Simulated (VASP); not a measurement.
# Al (Fm-3m) in VASP: a series of runs

The runs below take Al through single point, with PBEsol+D4.

All numbers are computed with VASP 6.6.1; they aren't measurements. Logs are shortened: lines on timing, memory, paths and dates and some standing lists are left out, and cuts for length are marked.

**1. The cell of the first run**

It takes space group Fm-3m (No. 225, cubic). Conventional cell: a = 4.020 Å, b = 4.020 Å, c = 4.020 Å, α = 90.00°, β = 90.00°, γ = 90.00°. Within 3.7 Å of Al (site symmetry m-3m) lie 12 Al at 2.84 Å.

**2. Single point, PBEsol+D4**

The input, INCAR:

```
ALGO = Normal
EDIFF = 1E-6
ENCUT = 500
GGA = PS
GGA_COMPAT = F
ISIF = 2
ISMEAR = 0
IVDW = 13
LASPH = T
LCHARG = F
LREAL = F
LWAVE = F
NBANDS = 8
NELM = 120
PREC = Accurate
SIGMA = 0.1
```

The input, KPOINTS:

```
k-points
0
Gamma
  8 8 8
```

The input, POSCAR:

```
Al
1.0
    0.0000000000      2.0100000000      2.0100000000
    2.0100000000      0.0000000000      2.0100000000
    2.0100000000      2.0100000000      0.0000000000
Al
1
Direct
    0.0000000000      0.0000000000      0.0000000000
```

Potentials or basis: VASP PAW PBE potentials, release 64 (Al).

Run with:

```bash
cat potpaw_PBE.64/Al/POTCAR > POTCAR
mpirun -np 1 vasp_std > vasp.out
```

OUTCAR:

```text
EDIFF = 1E-6
   ENCUT = 500
   GGA = PS
   ISIF = 2
   ISMEAR = 0
   IVDW = 13
   LASPH = T
   LREAL = F
   NELM = 120
   PREC = Accurate

 ion  position               nearest neighbor table
   1  0.000  0.000  0.000-

  LATTYP: Found a face centered cubic cell.
 ALAT       =     4.0200000000

  Lattice vectors:

 A1 = (   0.0000000000,   2.0100000000,   2.0100000000)
 A2 = (   2.0100000000,   0.0000000000,   2.0100000000)
 A3 = (   2.0100000000,   2.0100000000,   0.0000000000)

Analysis of symmetry for initial positions (statically):
=====================================================================
 Subroutine PRICEL returns:
 Original cell was already a primitive cell.

 Routine SETGRP: Setting up the symmetry group for a
 face centered cubic supercell.

 Subroutine GETGRP returns: Found 48 space group operations
 (whereof 48 operations were pure point group operations)
 out of a pool of 48 trial point group operations.

The static configuration has the point symmetry O_h .

Analysis of symmetry for dynamics (positions and initial velocities):
=====================================================================
 Subroutine PRICEL returns:
 Original cell was already a primitive cell.

 Routine SETGRP: Setting up the symmetry group for a
 face centered cubic supercell.

 Subroutine GETGRP returns: Found 48 space group operations
 (whereof 48 operations were pure point group operations)
 out of a pool of 48 trial point group operations.

The dynamic configuration has the point symmetry O_h .

 Subroutine INISYM returns: Found 48 space group operations
 (whereof 48 operations are pure point group operations),
 and found     1 'primitive' translations

----------------------------------------------------------------------------------------

                                     Primitive cell

  volume of cell :      16.2412

  direct lattice vectors                    reciprocal lattice vectors
     0.000000000  2.010000000  2.010000000    -0.248756219  0.248756219  0.248756219
     2.010000000  0.000000000  2.010000000     0.248756219 -0.248756219  0.248756219
     2.010000000  2.010000000  0.000000000     0.248756219  0.248756219 -0.248756219

  length of vectors
     2.842569260  2.842569260  2.842569260     0.430858410  0.430858410  0.430858410

  position of ions in fractional coordinates (direct lattice)
     0.000000000  0.000000000  0.000000000

  ion indices of the primitive-cell ions
   primitive index   ion index
                 1           1

----------------------------------------------------------------------------------------

 KPOINTS: k-points

Automatic generation of k-mesh.
 Grid dimensions read from file:
 generate k-points for:    8    8    8

 Generating k-lattice:

  Cartesian coordinates                     Fractional coordinates (reciprocal lattice)
    -0.031094527  0.031094527  0.031094527     0.125000000  0.000000000  0.000000000
     0.031094527 -0.031094527  0.031094527     0.000000000  0.125000000  0.000000000
     0.031094527  0.031094527 -0.031094527     0.000000000  0.000000000  0.125000000

  Length of vectors
     0.053857301  0.053857301  0.053857301

  Shift w.r.t. Gamma in fractional coordinates (k-lattice)
     0.000000000  0.000000000  0.000000000

 Subroutine IBZKPT returns following result:
 ===========================================

 Found     29 irreducible k-points:

 Following reciprocal coordinates:
            Coordinates               Weight
  0.000000  0.000000  0.000000      1.000000
  0.125000  0.000000  0.000000      8.000000
  0.250000  0.000000  0.000000      8.000000
  0.375000  0.000000  0.000000      8.000000
  0.500000  0.000000  0.000000      4.000000
  0.125000  0.125000  0.000000      6.000000
[... 16 lines left out ...]
  0.500000  0.250000  0.125000     48.000000
 -0.375000  0.250000  0.125000     24.000000
 [... further k-points ...]
   k-points           NKPTS =     29   k-points in BZ     NKDIM =     29   number of bands    NBANDS=      8
   number of dos      NEDOS =    301   number of ions     NIONS =      1
   total plane-waves  NPLWV =  13824
   dimension x,y,z NGX =    24 NGY =   24 NGZ =   24
   dimension x,y,z NGXF=    48 NGYF=   48 NGZF=   48
   ions per type =               1
   NGX,Y,Z   is equivalent  to a cutoff of  14.04, 14.04, 14.04 a.u.
   NGXF,Y,Z  is equivalent  to a cutoff of  28.07, 28.07, 28.07 a.u.
 SYSTEM =  unknown system
   PREC   = accura    normal or accurate (medium, high low for compatibility)
   ISTART =      0    job   : 0-new  1-cont  2-samecut
   ICHARG =      2    charge: 1-file 2-atom 10-const
   ISPIN  =      1    spin polarized calculation?
   LNONCOLLINEAR =      F non collinear calculations
   LSORBIT =      F    spin-orbit coupling
   LASPH  =      T    aspherical Exc in radial PAW
   ENCUT  =  500.0 eV  36.75 Ry    6.06 a.u.   5.18  5.18  5.18*2*pi/ulx,y,z
   NELM   =    120;   NELMIN=  2; NELMDL= -5     # of ELM steps
   EDIFF  = 0.1E-05   stopping-criterion for ELM
   LREAL  =      F    real-space projection
   EDIFFG = 0.1E-04   stopping-criterion for IOM
   NSW    =      0    number of steps for IOM
   IBRION =     -1    ionic relax: 0-MD 1-quasi-New 2-CG
   NFREE  =      0    steps in history (QN), initial steepest desc. (CG)
   ISIF   =      2    stress and relaxation
   ISYM   =      2    0-nonsym 1-usesym 2-fastsym
   POTIM  = 0.5000    time-step for ionic-motion
   TEBEG  =    0.0;   TEEND  =   0.0 temperature during run
   PSTRESS=    0.0 pullay stress
   NELECT =       3.0000    total number of electrons
   NUPDOWN=      -1.0000    fix difference up-down
   EMIN   =  10.00;   EMAX   =-10.00  energy-range for DOS
   EFERMI =   0.00;   METHOD = LEGACY
   ISMEAR =     0;   SIGMA  =   0.10  broadening in eV -4-tet -1-fermi 0-gaus
   EFERMI_NEDOS =   21; number of points for ismear=-14 and -15
   IALGO  =     38    algorithm
   IMIX   =      4    mixing-type and parameters
     AMIX     =   0.40;   BMIX     =  1.00
     AMIX_MAG =   1.60;   BMIX_MAG =  1.00
  volume/ion in A,a.u.               =      16.24       109.60
  Fermi-wavevector in a.u.,A,eV,Ry     =   0.932343  1.761873 11.827055  0.869264
  Thomas-Fermi vector in A             =   2.058931
   LORBIT       =      0    0 simple, 1 ext, 2 COOP (PROOUT), +10 PAW based schemes
   GGA     = PS    functional components
   LHFCALC =     F    Hartree Fock is set to
   AEXX    =    0.0000 exact exchange contribution
   IVDW    =    13    specifies the selected vdW correction
   LEPSILON=     F    determine dielectric tensor
   LRPA    =     F    only Hartree local field effects (RPA)
 non-spin polarized calculation
 Gauss-broadening in eV      SIGMA  =   0.10
  energy-cutoff  :      500.00
  volume of cell :       16.24
 maximum number of plane-waves:       428
 NGX is ok and might be reduce to    24

 number of electron       3.0000000 magnetization

 Free energy of the ion-electron system (eV)
  ---------------------------------------------------
  ext. energy  EPLUGINS =         0.00000000
  ---------------------------------------------------
  free energy    TOTEN  =        -4.08727059 eV

  energy without entropy =       -4.08412378  energy(sigma->0) =       -4.08569719

 E-fermi :   8.1685     XC(G=0): -10.3137

 val. band max:        7.7774921436   @ k =  -0.2500   0.3750   0.1250
 cond. band min:       8.2408390288   @ k =  -0.2500   0.5000   0.2500
 fundamental gap:      0.4633468852
 Fermi energy:         8.1684906402

 k-point     1 :       0.0000    0.0000    0.0000
  band No.  band energies     occupation
      1      -3.1230      2.00000
      2      20.7999      0.00000
      3      20.7999      0.00000
      4      20.7999      0.00000
      5      22.4112      0.00000
      6      22.4112      0.00000
      7      22.4112      0.00000
      8      24.7186      0.00000

 k-point     2 :       0.1250    0.0000    0.0000
  band No.  band energies     occupation
      1      -2.6943      2.00000
      2      16.4957      0.00000
      3      19.8826      0.00000
      4      19.8826      0.00000
      5      22.9859      0.00000
      6      23.9403      0.00000
      7      23.9403      0.00000
      8      25.8892      0.00000

 k-point     3 :       0.2500    0.0000    0.0000
  band No.  band energies     occupation
      1      -1.4164      2.00000
      2      11.5825      0.00000
      3      19.1202      0.00000
      4      19.1202      0.00000
      5      22.6129      0.00000
      6      22.9981      0.00000
      7      22.9981      0.00000
      8      27.0514      0.00000

 k-point     4 :       0.3750    0.0000    0.0000
  band No.  band energies     occupation
      1       0.6878      2.00000
      2       7.2414      2.00000
      3      19.0304      0.00000
      4      19.0304      0.00000
      5      20.9903      0.00000
      6      20.9903      0.00000
      7      22.6788      0.00000
      8      24.9770      0.00000

 k-point     5 :       0.5000    0.0000    0.0000
  band No.  band energies     occupation
      1       3.4584      2.00000
      2       3.7202      2.00000
      3      19.6233      0.00000
      4      19.6233      0.00000
      5      19.6815      0.00000
      6      19.6815      0.00000
      7      23.3365      0.00000
      8      23.5969      0.00000

 k-point     6 :       0.1250    0.1250    0.0000
  band No.  band energies     occupation
      1      -2.5517      2.00000
      2      18.1167      0.00000
      3      18.1167      0.00000
      4      18.3180      0.00000
      5      21.2495      0.00000
      6      22.8542      0.00000
      7      25.9097      0.00000
      8      25.9097      0.00000

 k-point     7 :       0.2500    0.1250    0.0000
  band No.  band energies     occupation
      1      -1.5578      2.00000
      2      13.4574      0.00000
      3      17.0469      0.00000
      4      18.5545      0.00000
      5      19.8335      0.00000
      6      22.4091      0.00000
      7      26.3390      0.00000
      8      26.4782      0.00000

 k-point     8 :       0.3750    0.1250    0.0000
  band No.  band energies     occupation
      1       0.2692      2.00000
      2       8.9552      0.00000
      3      16.6974      0.00000
      4      17.4013      0.00000
      5      18.4336      0.00000
      6      24.4944      0.00000
      7      25.3492      0.00000
      8      26.5592      0.00000

 k-point     9 :       0.5000    0.1250    0.0000
  band No.  band energies     occupation
      1       2.8932      2.00000
      2       5.0922      2.00000
      3      15.7746      0.00000
      4      17.0734      0.00000
      5      18.8651      0.00000
      6      22.9658      0.00000
      7      25.8263      0.00000
      8      26.9397      0.00000

 k-point    10 :      -0.3750    0.1250    0.0000
  band No.  band energies     occupation
      1       1.9344      2.00000
      2       6.2962      2.00000
      3      14.8899      0.00000
      4      18.1780      0.00000
      5      20.0576      0.00000
      6      22.1111      0.00000
      7      24.9849      0.00000
      8      27.9213      0.00000
[... 78 lines left out ...]
 k-point    18 :       0.3750    0.3750    0.0000
  band No.  band energies     occupation
      1       1.9278      2.00000
      2      10.7206      0.00000
      3      13.9381      0.00000
      4      14.2608      0.00000
      5      14.2608      0.00000
      6      17.8372      0.00000
      7      32.0392      0.00000
      8      33.6402      0.00000

 k-point    19 :       0.5000    0.3750    0.0000
  band No.  band energies     occupation
      1       3.9476      2.00000
      2       8.4863      0.00001
      3      10.3483      0.00000
      4      14.1420      0.00000
      5      15.4961      0.00000
      6      19.7347      0.00000
      7      31.3113      0.00000
      8      33.4245      0.00000

 k-point    20 :      -0.3750    0.3750    0.0000
  band No.  band energies     occupation
      1       6.2054      2.00000
      2       6.7226      2.00000
      3       7.7439      2.00000
      4      14.7529      0.00000
      5      16.3978      0.00000
      6      23.9532      0.00000
      7      30.0932      0.00000
      8      30.4507      0.00000

 k-point    21 :       0.5000    0.5000    0.0000
  band No.  band energies     occupation
      1       5.1600      2.00000
      2       6.5036      2.00000
      3      13.3742      0.00000
      4      13.7776      0.00000
      5      13.7776      0.00000
      6      17.3187      0.00000
      7      33.6881      0.00000
      8      35.2254      0.00000

 k-point    22 :       0.3750    0.2500    0.1250
  band No.  band energies     occupation
      1      -0.2904      2.00000
      2      11.9834      0.00000
      3      13.4353      0.00000
      4      16.9824      0.00000
      5      20.3440      0.00000
      6      22.2042      0.00000
      7      25.2082      0.00000
      8      28.5898      0.00000

 k-point    23 :       0.5000    0.2500    0.1250
  band No.  band energies     occupation
      1       1.7953      2.00000
      2       8.2493      0.25338
      3      12.7363      0.00000
      4      14.8333      0.00000
      5      21.0006      0.00000
      6      23.1143      0.00000
      7      25.2743      0.00000
      8      29.2791      0.00000

 k-point    24 :      -0.3750    0.2500    0.1250
  band No.  band energies     occupation
      1       4.5140      2.00000
      2       4.8214      2.00000
      3      13.1015      0.00000
      4      13.6615      0.00000
      5      21.5534      0.00000
      6      21.9509      0.00000
      7      28.6217      0.00000
      8      28.8998      0.00000

 [... further k-points ...]

------------------------ aborting loop because EDIFF is reached ----------------------------------------

  DFT-D4 for vdW energy calculation

  Edisp (eV):   -0.20307

  FORCE on cell =-STRESS in cart. coord.  units (eV):
  Direction    XX          YY          ZZ          XY          YZ          ZX
  --------------------------------------------------------------------------------------
  -------------------------------------------------------------------------------------
  Total      -0.20196    -0.20196    -0.20196     0.00000    -0.00000     0.00000
  in kB     -19.92349   -19.92349   -19.92349     0.00000    -0.00000     0.00000
  external pressure =      -19.92 kB  Pullay stress =        0.00 kB

 VOLUME and BASIS-vectors are now :
 -----------------------------------------------------------------------------
  energy-cutoff  :      500.00
  volume of cell :       16.24
      direct lattice vectors                 reciprocal lattice vectors
     0.000000000  2.010000000  2.010000000    -0.248756219  0.248756219  0.248756219
     2.010000000  0.000000000  2.010000000     0.248756219 -0.248756219  0.248756219
     2.010000000  2.010000000  0.000000000     0.248756219  0.248756219 -0.248756219

 POSITION                                       TOTAL-FORCE (eV/Angst)
 -----------------------------------------------------------------------------------
      0.00000      0.00000      0.00000         0.000000      0.000000      0.000000
 -----------------------------------------------------------------------------------
    total drift:                               -0.000000     -0.000000      0.000000

  FREE ENERGIE OF THE ION-ELECTRON SYSTEM (eV)
  ---------------------------------------------------
  free  energy   TOTEN  =        -4.2903433615 eV

  energy  without entropy=       -4.2871965515  energy(sigma->0) =       -4.28876996
```

It took 3.6 s on 1 thread of Intel Xeon 8481C, shared host; peak memory 0.13 GiB.

Results:

- Free energy: -4.2903 eV
- Pressure: -2.0 GPa
- Band gap on the k mesh: zero (an odd number of electrons rules out a gap without spin polarisation)
- Dispersion energy per atom: -0.203 eV

Caveat: the PAW data sets were made with another functional, which shifts forces and pressure a little.

**3. Single point, PBEsol+D4**

This run uses another cell than the first one, of 15.80 Å³/atom.

The input, INCAR:

```
  ALGO = Normal
  EDIFF = 1E-6
  ENCUT = 500
  GGA = PS
  GGA_COMPAT = F
  ISIF = 2
  ISMEAR = 0
  IVDW = 13
  LASPH = T
  LCHARG = F
  LREAL = F
  LWAVE = F
  NBANDS = 8
  NELM = 120
  PREC = Accurate
  SIGMA = 0.1
```

The input, KPOINTS:

```
k-points
0
Gamma
  18 18 18
```

The input, POSCAR:

```
Al
1.0
    0.0000000000      1.9917186254      1.9917186254
    1.9917186254      0.0000000000      1.9917186254
    1.9917186254      1.9917186254      0.0000000000
Al
1
Direct
    0.0000000000      0.0000000000      0.0000000000
```

Potentials or basis: VASP PAW PBE potentials, release 64 (Al).

Run with:

```bash
cat potpaw_PBE.64/Al/POTCAR > POTCAR
mpirun -np 1 vasp_std > vasp.out
```

It took 15 s on 1 thread of Intel Xeon 8481C, shared host; peak memory 0.14 GiB.

The run converged. Its results:

| Property | Result |
| --- | --- |
| Free energy | -4.2966 eV |
| Pressure | 0.1 GPa |
| Band gap on the k mesh | zero (an odd number of electrons rules out a gap without spin polarisation) |
| Dispersion energy per atom | -0.208 eV |

Levels at points of the mesh, in eV from the Fermi level:
```tsv
k point	band 1	band 2	band 3	band 4	band 5	band 6
(0.00, 0.00, 0.00)	-11.42	12.84	12.84	12.84	14.67	14.67
(0.50, 0.00, 0.00)	-4.76	-4.43	11.64	11.64	11.87	11.87
(0.50, 0.50, 0.00)	-3.02	-1.61	5.27	5.80	5.80	9.48
```

Caveat: the PAW data sets were made with another functional, which shifts forces and pressure a little.

The gap in the log of VASP goes by the Fermi energy; the results here count the filled bands.